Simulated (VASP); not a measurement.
Input of a VASP 6.6.1 run:

INCAR

```
PREC     = Accurate       # precision mode
ENCUT    = 520            # plane-wave cutoff, eV
EDIFF    = 1E-7           # SCF threshold, eV
ISMEAR   = 0              # smearing method
SIGMA    = 0.1            # smearing width, eV
LREAL    = F              # projectors in reciprocal space
LASPH    = T              # aspherical terms in the spheres
NELM     = 60             # most SCF steps
ALGO     = Normal         # electronic algorithm
ISIF     = 2              # what is computed and relaxed
LWAVE    = F              # write WAVECAR
LCHARG   = F              # write CHGCAR
GGA      = PE             # functional
NBANDS   = 16             # bands
```

File KPOINTS:

```
Automatic mesh
0
Gamma
  4 4 4
```

The input POSCAR:

```
AcSe
1.0
    0.0000000000      3.6267941490      3.6267941490
    3.6267941490      0.0000000000      3.6267941490
    3.6267941490      3.6267941490      0.0000000000
Ac Se
1 1
Direct
    0.0000000000      0.0000000000      0.0000000000
    0.2500000000      0.2500000000      0.2500000000
```

Potentials or basis: VASP PAW PBE potentials, release 64 (Ac, Se).

Command:

```bash
$ cat potpaw_PBE.64/Ac/POTCAR potpaw_PBE.64/Se/POTCAR > POTCAR
$ mpirun -np 1 vasp_std > vasp.out
```

Estimate the band gap on the k mesh.

zero (an odd number of electrons rules out a gap without spin polarisation).

What does it give for the pressure?

-2.8 GPa.

Caveat: the k points lie up to 0.38 Å⁻¹ apart, too coarse for converged energies and pressures of a metal; spin-orbit coupling is left out, which moves the levels of the heavy elements; an odd number of electrons without spin polarisation forces a metal; a magnetic or distorted state may lie lower.

Time and hardware: the PBE single point behind this (2 atoms in its input) took 12 s of wall time on one MPI rank of Intel Xeon 6975P-C (Granite Rapids). The host was shared with other jobs, which can slow a run.
